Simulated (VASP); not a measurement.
# Li2S (Fm-3m) in VASP: molecular dynamics with PBE+D3(BJ)

Aim: the molecular dynamics of Li2S with PBE+D3(BJ).

All numbers are computed with VASP 6.6.1; they aren't measurements. Logs are shortened: lines on timing, memory, paths and dates and some standing lists are left out, and cuts for length are marked.

## (1) The cell of the first run

The structure is cubic, space group Fm-3m (No. 225). The conventional cell has a = 5.708 Å, b = 5.708 Å, c = 5.708 Å, α = 90.00°, β = 90.00°, γ = 90.00°. Li (site symmetry -43m) has 4 S at 2.47 Å and 6 Li at 2.85 Å within 3.3 Å. S (site symmetry m-3m) has 8 Li at 2.47 Å within 3.3 Å.

## (2) Molecular dynamics, PBE+D3(BJ)

The input, INCAR:

```
SYSTEM = Li2S
PREC = Normal ; ENCUT = 550
EDIFF = 1E-5 ; ISMEAR = -1
SIGMA = 0.05 ; LREAL = .False.
LASPH = .True. ; NELM = 120
ALGO = Normal ; ISIF = 2
LWAVE = .False. ; LCHARG = .False.
GGA = PE ; IVDW = 12
IBRION = 0 ; NSW = 40
POTIM = 1.0 ; TEBEG = 700.0
TEEND = 700.0 ; ISYM = 0
NELMIN = 4 ; RANDOM_SEED = 342180 0 0
MDALGO = 3 ; LANGEVIN_GAMMA = 5 5
GGA_COMPAT = .False. ; MAXMIX = 40
KPAR = 2 ; NCORE = 2
```

The input, KPOINTS:

```
regular mesh
0
Gamma
  2 2 2
  0 0 0
```

The input, POSCAR:

```
Li2S
1.0
    0.0000000000      5.7080000000      5.7080000000
    5.7080000000      0.0000000000      5.7080000000
    5.7080000000      5.7080000000      0.0000000000
Li S
16 8
Direct
    0.1250000000      0.1250000000      0.1250000000
    0.3750000000      0.3750000000      0.3750000000
    0.1250000000      0.1250000000      0.6250000000
    0.3750000000      0.3750000000      0.8750000000
    0.1250000000      0.6250000000      0.1250000000
    0.3750000000      0.8750000000      0.3750000000
    0.1250000000      0.6250000000      0.6250000000
    0.3750000000      0.8750000000      0.8750000000
    0.6250000000      0.1250000000      0.1250000000
    0.8750000000      0.3750000000      0.3750000000
    0.6250000000      0.1250000000      0.6250000000
    0.8750000000      0.3750000000      0.8750000000
    0.6250000000      0.6250000000      0.1250000000
    0.8750000000      0.8750000000      0.3750000000
    0.6250000000      0.6250000000      0.6250000000
    0.8750000000      0.8750000000      0.8750000000
    0.0000000000      0.0000000000      0.0000000000
    0.0000000000      0.0000000000      0.5000000000
    0.0000000000      0.5000000000      0.0000000000
    0.0000000000      0.5000000000      0.5000000000
    0.5000000000      0.0000000000      0.0000000000
    0.5000000000      0.0000000000      0.5000000000
    0.5000000000      0.5000000000      0.0000000000
    0.5000000000      0.5000000000      0.5000000000
```

Potentials or basis: VASP PAW PBE potentials, release 64 (Li_sv, S).

Launch:

```console
$ cat potpaw_PBE.64/Li_sv/POTCAR potpaw_PBE.64/S/POTCAR > POTCAR
$ mpirun -np 4 vasp_std > vasp.out
```

OUTCAR:

```text
SYSTEM = Li2S
   PREC = Normal
   ENCUT = 550
   EDIFF = 1E-5
   ISMEAR = -1
   LREAL = .False.
   LASPH = .True.
   NELM = 120
   ISIF = 2
   GGA = PE
   IVDW = 12
   IBRION = 0
   NSW = 40
   POTIM = 1.0
   TEBEG = 700.0
   ISYM = 0
   NELMIN = 4
 IVDW          = 12

 ion  position               nearest neighbor table
   1  0.125  0.125  0.125-  17 2.47  18 2.47  19 2.47  21 2.47
   2  0.375  0.375  0.375-  20 2.47  22 2.47  23 2.47  24 2.47
   3  0.125  0.125  0.625-  17 2.47  18 2.47  20 2.47  22 2.47
   4  0.375  0.375  0.875-  19 2.47  21 2.47  23 2.47  24 2.47
   5  0.125  0.625  0.125-  17 2.47  19 2.47  20 2.47  23 2.47
   6  0.375  0.875  0.375-  18 2.47  21 2.47  22 2.47  24 2.47
[... 8 lines left out ...]
  15  0.625  0.625  0.625-  20 2.47  22 2.47  23 2.47  24 2.47
  16  0.875  0.875  0.875-  17 2.47  18 2.47  19 2.47  21 2.47
  17  0.000  0.000  0.000-   1 2.47   3 2.47   5 2.47   8 2.47   9 2.47  12 2.47  14 2.47  16 2.47
[... 11 lines left out ...]
  23  0.500  0.500  0.000-   2 2.47   4 2.47   5 2.47   8 2.47   9 2.47  12 2.47  13 2.47  15 2.47

  24  0.500  0.500  0.500-   2 2.47   4 2.47   6 2.47   7 2.47  10 2.47  11 2.47  13 2.47  15 2.47

IMPORTANT INFORMATION: All symmetrisations will be switched off!
NOSYMM: (Re-)initialisation of all symmetry stuff for point group C_1.

----------------------------------------------------------------------------------------

                                     Primitive cell

  volume of cell :     371.9477

  direct lattice vectors                    reciprocal lattice vectors
     0.000000000  5.708000000  5.708000000    -0.087596356  0.087596356  0.087596356
     5.708000000  0.000000000  5.708000000     0.087596356 -0.087596356  0.087596356
     5.708000000  5.708000000  0.000000000     0.087596356  0.087596356 -0.087596356

  length of vectors
     8.072331014  8.072331014  8.072331014     0.151721339  0.151721339  0.151721339

  position of ions in fractional coordinates (direct lattice)
     0.125000000  0.125000000  0.125000000
     0.375000000  0.375000000  0.375000000
     0.125000000  0.125000000  0.625000000
     0.375000000  0.375000000  0.875000000
     0.125000000  0.625000000  0.125000000
     0.375000000  0.875000000  0.375000000
[... 16 lines left out ...]
     0.500000000  0.500000000  0.000000000
     0.500000000  0.500000000  0.500000000

  ion indices of the primitive-cell ions
   primitive index   ion index
                 1           1
                 2           2
                 3           3
                 4           4
                 5           5
                 6           6
[... 16 lines left out ...]
                23          23
                24          24

----------------------------------------------------------------------------------------

 KPOINTS: regular mesh

Automatic generation of k-mesh.
 Grid dimensions read from file:
 generate k-points for:    2    2    2
[... 55 lines left out ...]
   POTIM  = 1.0000    time-step for ionic-motion
   TEBEG  =  700.0;   TEEND  = 700.0 temperature during run
   PSTRESS=    0.0 pullay stress
   NELECT =      96.0000    total number of electrons
   NUPDOWN=      -1.0000    fix difference up-down
   EMIN   =  10.00;   EMAX   =-10.00  energy-range for DOS
   EFERMI =   0.00;   METHOD = LEGACY
   ISMEAR =    -1;   SIGMA  =   0.05  broadening in eV -4-tet -1-fermi 0-gaus
   EFERMI_NEDOS =   21; number of points for ismear=-14 and -15
   IALGO  =     38    algorithm
   IMIX   =      4    mixing-type and parameters
     AMIX     =   0.40;   BMIX     =  1.00
     AMIX_MAG =   1.60;   BMIX_MAG =  1.00
  volume/ion in A,a.u.               =      15.50       104.58
  Fermi-wavevector in a.u.,A,eV,Ry     =   1.042328  1.969715 14.782032  1.086449
  Thomas-Fermi vector in A             =   2.176989
   LORBIT       =      0    0 simple, 1 ext, 2 COOP (PROOUT), +10 PAW based schemes
   GGA     = PE    functional components
   LHFCALC =     F    Hartree Fock is set to
   AEXX    =    0.0000 exact exchange contribution
   IVDW    =    12    specifies the selected vdW correction
   LEPSILON=     F    determine dielectric tensor
   LRPA    =     F    only Hartree local field effects (RPA)
 molecular dynamics for ions
 non-spin polarized calculation
  energy-cutoff  :      550.00
  volume of cell :      371.95
 maximum number of plane-waves:     10969
   NGX = 31   NGY = 31   NGZ = 31

--------------------------------------- Ionic step        1  -------------------------------------------

 number of electron      96.0000145 magnetization

 Free energy of the ion-electron system (eV)
  ---------------------------------------------------
  ext. energy  EPLUGINS =         0.00000000
  ---------------------------------------------------
  free energy    TOTEN  =       -95.90224450 eV

  energy without entropy =      -95.90224450  energy(sigma->0) =      -95.90224450

------------------------ aborting loop because EDIFF is reached ----------------------------------------

 Edisp (eV)   -6.26216

 E8    (eV) :    -2.4633
[... 197 lines left out ...]
  ENERGY OF THE ELECTRON-ION-THERMOSTAT SYSTEM (eV)
  ---------------------------------------------------
% ion-electron   TOTEN  =      -102.133448  see above
  kinetic energy EKIN   =         2.134155
  kin. lattice  EKIN_LAT=         0.000000  (temperature  687.94 K)
  nose potential ES     =         0.000000
  nose kinetic   EPS    =         0.000000
  ---------------------------------------------------
  total energy   ETOTAL =       -99.999293 eV

[... ionic steps 4 to 37 ...]

--------------------------------------- Ionic step       38  -------------------------------------------

 number of electron      95.9999972 magnetization

------------------------ aborting loop because EDIFF is reached ----------------------------------------
[... 139 lines left out ...]
--------------------------------------- Ionic step       40  -------------------------------------------

 number of electron      95.9999944 magnetization

 Free energy of the ion-electron system (eV)
  ---------------------------------------------------
  ext. energy  EPLUGINS =         0.00000000
  ---------------------------------------------------
  free energy    TOTEN  =       -94.51770365 eV

  energy without entropy =      -94.51770365  energy(sigma->0) =      -94.51770365

 E-fermi :   2.7595     XC(G=0):  -8.4762

 val. band max:        1.5197814502   @ k =   0.0000   0.0000   0.0000
 cond. band min:       4.6683563440   @ k =   0.0000   0.0000   0.0000
 fundamental gap:      3.1485748938
 Fermi energy:         2.7595340257

 k-point     1 :       0.0000    0.0000    0.0000
  band No.  band energies     occupation
      1     -43.0134      2.00000
      2     -42.9989      2.00000
      3     -42.9703      2.00000
      4     -42.9431      2.00000
      5     -42.8663      2.00000
      6     -42.8564      2.00000
[... 493 lines left out ...]
     59       8.0530      0.00000
     60       8.1192      0.00000
 [bands above 60 left out]

------------------------ aborting loop because EDIFF is reached ----------------------------------------

 Edisp (eV)   -6.26653

 E8    (eV) :    -2.4660
[... 53 lines left out ...]
  ENERGY OF THE ELECTRON-ION-THERMOSTAT SYSTEM (eV)
  ---------------------------------------------------
% ion-electron   TOTEN  =      -100.784236  see above
  kinetic energy EKIN   =         1.379006
  kin. lattice  EKIN_LAT=         0.000000  (temperature  444.52 K)
  nose potential ES     =         0.000000
  nose kinetic   EPS    =         0.000000
  ---------------------------------------------------
  total energy   ETOTAL =       -99.405230 eV
```

Run time: 19 min. Hardware: 4 MPI ranks of Oxide Virtual Turin-like, shared host; peak memory 0.38 GiB.

Results:

```yaml
Dispersion_energy_per_atom: -0.261 eV
```

Caveat: the k points lie up to 0.48 Å⁻¹ apart.
